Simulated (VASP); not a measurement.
# Y (P6_3/mmc) in VASP: single point with PBE

Aim: the single point of Y with PBE.

All numbers are computed with VASP 6.6.1; they aren't measurements. Logs are shortened: lines on timing, memory, paths and dates and some standing lists are left out, and cuts for length are marked.

**1. The cell of the first run**

Symmetry: P6_3/mmc, No. 194, hexagonal system. The conventional cell has a = 3.647 Å, b = 3.647 Å, c = 5.731 Å, α = 90.00°, β = 90.00°, γ = 120.00°. Y (site symmetry -6m2) has 12 Y at 3.56 to 3.65 Å within 4.7 Å.

**2. Single point, PBE**

INCAR reads:

```
SYSTEM = Y
ALGO = Normal ; EDIFF = 1E-6
ENCUT = 500 ; GGA = PE
GGA_COMPAT = .False. ; ISIF = 2
ISMEAR = 0 ; LASPH = .True.
LCHARG = .True. ; LELF = .True.
LREAL = .False. ; LVHAR = .True.
LWAVE = .False. ; NBANDS = 18
NELM = 120 ; PREC = Accurate
SIGMA = 0.1
```

KPOINTS reads:

```
k-points
0
Gamma
  7 7 4
  0 0 0
```

POSCAR reads:

```
Y
1.0
    3.6474000000      0.0000000000      0.0000000000
   -1.8237000000      3.1587410000      0.0000000000
    0.0000000000      0.0000000000      5.7306000000
Y
2
Direct
    0.3333333333      0.6666666667      0.2500000000
    0.6666666667      0.3333333333      0.7500000000
```

Potentials or basis: VASP PAW PBE potentials, release 64 (Y_sv).

On the command line:

```sh
$ cat potpaw_PBE.64/Y_sv/POTCAR > POTCAR
$ mpirun -np 1 vasp_std > vasp.out
```

OUTCAR:

```text
SYSTEM = Y
   EDIFF = 1E-6
   ENCUT = 500
   GGA = PE
   ISIF = 2
   ISMEAR = 0
   LASPH = .True.
   LREAL = .False.
   NELM = 120
   PREC = Accurate

 ion  position               nearest neighbor table
   1  0.333  0.667  0.250-   2 3.56   2 3.56   2 3.56   2 3.56   2 3.56   2 3.56
   2  0.667  0.333  0.750-   1 3.56   1 3.56   1 3.56   1 3.56   1 3.56   1 3.56

  LATTYP: Found a hexagonal cell.
 ALAT       =     3.6474000000
 C/A-ratio  =     1.5711465702

  Lattice vectors:

 A1 = (   3.6474000000,   0.0000000000,   0.0000000000)
 A2 = (  -1.8237000000,   3.1587410000,   0.0000000000)
 A3 = (   0.0000000000,   0.0000000000,   5.7306000000)

Analysis of symmetry for initial positions (statically):
=====================================================================
 Subroutine PRICEL returns:
 Original cell was already a primitive cell.

 Routine SETGRP: Setting up the symmetry group for a
 hexagonal supercell.

 Subroutine GETGRP returns: Found 24 space group operations
 (whereof 12 operations were pure point group operations)
 out of a pool of 24 trial point group operations.

The static configuration has the point symmetry D_3d.
 The point group associated with its full space group is D_6h.

Analysis of symmetry for dynamics (positions and initial velocities):
=====================================================================
 Subroutine PRICEL returns:
 Original cell was already a primitive cell.

 Routine SETGRP: Setting up the symmetry group for a
 hexagonal supercell.

 Subroutine GETGRP returns: Found 24 space group operations
 (whereof 12 operations were pure point group operations)
 out of a pool of 24 trial point group operations.

The dynamic configuration has the point symmetry D_3d.
 The point group associated with its full space group is D_6h.

 Subroutine INISYM returns: Found 24 space group operations
 (whereof 12 operations are pure point group operations),
 and found     1 'primitive' translations

----------------------------------------------------------------------------------------

                                     Primitive cell

  volume of cell :      66.0233

  direct lattice vectors                    reciprocal lattice vectors
     3.647400000  0.000000000  0.000000000     0.274167900  0.158290914  0.000000000
    -1.823700000  3.158741000  0.000000000     0.000000000  0.316581828  0.000000000
     0.000000000  0.000000000  5.730600000     0.000000000  0.000000000  0.174501797

  length of vectors
     3.647400000  3.647399950  5.730600000     0.316581824  0.316581828  0.174501797

  position of ions in fractional coordinates (direct lattice)
     0.333333333  0.666666667  0.250000000
     0.666666667  0.333333333  0.750000000

  ion indices of the primitive-cell ions
   primitive index   ion index
                 1           1
                 2           2

----------------------------------------------------------------------------------------

 KPOINTS: k-points

Automatic generation of k-mesh.
 Grid dimensions read from file:
 generate k-points for:    7    7    4

 Generating k-lattice:

  Cartesian coordinates                     Fractional coordinates (reciprocal lattice)
     0.039166843  0.022612988  0.000000000     0.142857143 -0.000000000  0.000000000
     0.000000000  0.045225975  0.000000000     0.000000000  0.142857143  0.000000000
     0.000000000  0.000000000  0.043625449     0.000000000  0.000000000  0.250000000

  Length of vectors
     0.045225975  0.045225975  0.043625449

  Shift w.r.t. Gamma in fractional coordinates (k-lattice)
     0.000000000  0.000000000  0.000000000

 Subroutine IBZKPT returns following result:
 ===========================================

 Found     24 irreducible k-points:

 Following reciprocal coordinates:
            Coordinates               Weight
  0.000000  0.000000  0.000000      1.000000
  0.142857  0.000000  0.000000      6.000000
  0.285714 -0.000000  0.000000      6.000000
  0.428571  0.000000  0.000000      6.000000
  0.142857  0.142857  0.000000      6.000000
  0.285714  0.142857  0.000000     12.000000
[... 16 lines left out ...]
  0.428571  0.142857  0.500000      6.000000
  0.285714  0.285714  0.500000      6.000000
   k-points           NKPTS =     24   k-points in BZ     NKDIM =     24   number of bands    NBANDS=     18
   number of dos      NEDOS =    301   number of ions     NIONS =      2
   total plane-waves  NPLWV =  32928
   dimension x,y,z NGX =    28 NGY =   28 NGZ =   42
   dimension x,y,z NGXF=    56 NGYF=   56 NGZF=   84
   ions per type =               2
   NGX,Y,Z   is equivalent  to a cutoff of  12.76, 12.76, 12.18 a.u.
   NGXF,Y,Z  is equivalent  to a cutoff of  25.52, 25.52, 24.37 a.u.
 SYSTEM =  Y
   PREC   = accura    normal or accurate (medium, high low for compatibility)
   ISTART =      0    job   : 0-new  1-cont  2-samecut
   ICHARG =      2    charge: 1-file 2-atom 10-const
   ISPIN  =      1    spin polarized calculation?
   LNONCOLLINEAR =      F non collinear calculations
   LSORBIT =      F    spin-orbit coupling
   LASPH  =      T    aspherical Exc in radial PAW
   ENCUT  =  500.0 eV  36.75 Ry    6.06 a.u.   6.65  6.65 10.45*2*pi/ulx,y,z
   NELM   =    120;   NELMIN=  2; NELMDL= -5     # of ELM steps
   EDIFF  = 0.1E-05   stopping-criterion for ELM
   LREAL  =      F    real-space projection
   EDIFFG = 0.1E-04   stopping-criterion for IOM
   NSW    =      0    number of steps for IOM
   IBRION =     -1    ionic relax: 0-MD 1-quasi-New 2-CG
   NFREE  =      0    steps in history (QN), initial steepest desc. (CG)
   ISIF   =      2    stress and relaxation
   ISYM   =      2    0-nonsym 1-usesym 2-fastsym
   POTIM  = 0.5000    time-step for ionic-motion
   TEBEG  =    0.0;   TEEND  =   0.0 temperature during run
   PSTRESS=    0.0 pullay stress
   NELECT =      22.0000    total number of electrons
   NUPDOWN=      -1.0000    fix difference up-down
   EMIN   =  10.00;   EMAX   =-10.00  energy-range for DOS
   EFERMI =   0.00;   METHOD = LEGACY
   ISMEAR =     0;   SIGMA  =   0.10  broadening in eV -4-tet -1-fermi 0-gaus
   EFERMI_NEDOS =   21; number of points for ismear=-14 and -15
   IALGO  =     38    algorithm
   IMIX   =      4    mixing-type and parameters
     AMIX     =   0.40;   BMIX     =  1.00
     AMIX_MAG =   1.60;   BMIX_MAG =  1.00
  volume/ion in A,a.u.               =      33.01       222.77
  Fermi-wavevector in a.u.,A,eV,Ry     =   1.134967  2.144777 17.526345  1.288150
  Thomas-Fermi vector in A             =   2.271671
   LORBIT       =      0    0 simple, 1 ext, 2 COOP (PROOUT), +10 PAW based schemes
   GGA     = PE    functional components
   LHFCALC =     F    Hartree Fock is set to
   AEXX    =    0.0000 exact exchange contribution
   IVDW    =     0    specifies the selected vdW correction
   LEPSILON=     F    determine dielectric tensor
   LRPA    =     F    only Hartree local field effects (RPA)
 non-spin polarized calculation
 Gauss-broadening in eV      SIGMA  =   0.10
  energy-cutoff  :      500.00
  volume of cell :       66.02
 maximum number of plane-waves:      1701
 NGX is ok and might be reduce to    28

 number of electron      21.9999999 magnetization

 Free energy of the ion-electron system (eV)
  ---------------------------------------------------
  ext. energy  EPLUGINS =         0.00000000
  ---------------------------------------------------
  free energy    TOTEN  =       -12.88256148 eV

  energy without entropy =      -12.86465403  energy(sigma->0) =      -12.87360775

 E-fermi :   2.9867     XC(G=0):  -9.4087

 val. band max:        2.9539559191   @ k =   0.4286   0.0000   0.2500
 cond. band min:       3.0174017531   @ k =   0.2857   0.2857   0.5000
 fundamental gap:      0.0634458341
 Fermi energy:         2.9866612239

 k-point     1 :       0.0000    0.0000    0.0000
  band No.  band energies     occupation
      1     -39.7338      2.00000
      2     -39.6627      2.00000
      3     -19.9942      2.00000
      4     -19.5370      2.00000
      5     -19.5370      2.00000
      6     -19.4500      2.00000
[... 10 lines left out ...]
     17       5.7584      0.00000
     18       5.7584      0.00000

 k-point     2 :       0.1429    0.0000    0.0000
  band No.  band energies     occupation
      1     -39.7243      2.00000
      2     -39.6594      2.00000
      3     -19.9595      2.00000
      4     -19.6060      2.00000
      5     -19.5601      2.00000
      6     -19.5218      2.00000
[... 10 lines left out ...]
     17       5.5356      0.00000
     18       5.6866      0.00000

 k-point     3 :       0.2857   -0.0000    0.0000
  band No.  band energies     occupation
      1     -39.7013      2.00000
      2     -39.6533      2.00000
      3     -19.8694      2.00000
      4     -19.7623      2.00000
      5     -19.6747      2.00000
      6     -19.6089      2.00000
[... 10 lines left out ...]
     17       6.4086      0.00000
     18       6.6988      0.00000

 k-point     4 :       0.4286    0.0000    0.0000
  band No.  band energies     occupation
      1     -39.6795      2.00000
      2     -39.6518      2.00000
      3     -19.8879      2.00000
      4     -19.7900      2.00000
      5     -19.7690      2.00000
      6     -19.6460      2.00000
[... 375 lines left out ...]
      4     -19.8840      2.00000
      5     -19.6256      2.00000
      6     -19.6256      2.00000
[... 10 lines left out ...]
     17       7.6059      0.00000
     18       7.6059      0.00000

 k-point    23 :       0.4286    0.1429    0.5000
  band No.  band energies     occupation
      1     -39.6624      2.00000
      2     -39.6624      2.00000
      3     -19.9269      2.00000
      4     -19.9269      2.00000
      5     -19.6504      2.00000
      6     -19.6504      2.00000
[... 10 lines left out ...]
     17       7.7952      0.00000
     18       7.7952      0.00000

 k-point    24 :       0.2857    0.2857    0.5000
  band No.  band energies     occupation
      1     -39.6610      2.00000
      2     -39.6610      2.00000
      3     -19.8888      2.00000
      4     -19.8888      2.00000
      5     -19.7179      2.00000
      6     -19.7179      2.00000
[... 10 lines left out ...]
     17       7.6569      0.00000
     18       7.6569      0.00000

------------------------ aborting loop because EDIFF is reached ----------------------------------------

  FORCE on cell =-STRESS in cart. coord.  units (eV):
  Direction    XX          YY          ZZ          XY          YZ          ZX
  --------------------------------------------------------------------------------------
  -------------------------------------------------------------------------------------
  Total        0.0333836      0.0333836     -0.3096005      0.0000000      0.0000000      0.0000000
  in kB        0.8101140      0.8101140     -7.5130228      0.0000000      0.0000000      0.0000000
  external PRESSURE =      -1.9642649 kB  Pullay stress =       0.0000000 kB

 VOLUME and BASIS-vectors are now :
 -----------------------------------------------------------------------------
  energy-cutoff  :      500.00
  volume of cell :       66.02
      direct lattice vectors                 reciprocal lattice vectors
     3.647400000  0.000000000  0.000000000     0.274167900  0.158290914  0.000000000
    -1.823700000  3.158741000  0.000000000     0.000000000  0.316581828  0.000000000
     0.000000000  0.000000000  5.730600000     0.000000000  0.000000000  0.174501797

 POSITION                                       TOTAL-FORCE (eV/Angst)
 -----------------------------------------------------------------------------------
     -0.00000      2.10583      1.43265         0.000000     -0.000000      0.000000
      1.82370      1.05291      4.29795        -0.000000      0.000000      0.000000
 -----------------------------------------------------------------------------------
    total drift:                               -0.000000      0.000000     -0.000000

  FREE ENERGIE OF THE ION-ELECTRON SYSTEM (eV)
  ---------------------------------------------------
  free  energy   TOTEN  =       -12.8825614755 eV

  energy  without entropy=      -12.8646540333  energy(sigma->0) =      -12.87360775
```

Wall time 70 s (1 thread of Intel Xeon 8259CL, shared host); peak memory 0.19 GiB.

Results:

| Quantity | Value |
| --- | --- |
| Free energy | -12.8826 eV |
| Pressure | -0.2 GPa |
| Band gap on the k mesh | zero (bands 11 and 12 overlap by 1.38 eV) |

Levels at points of the mesh, in eV from the Fermi level:
```tsv
k point	band 7	band 8	band 9	band 10	band 11	band 12	band 13	band 14
(0.00, 0.00, 0.00)	-22.44	-22.40	-4.69	-1.87	0.85	1.73	1.73	2.02
(0.00, 0.00, 0.50)	-22.48	-22.48	-3.27	-3.27	0.93	0.93	1.65	1.65
```

The gap in the log of VASP goes by the Fermi energy; the results here count the filled bands.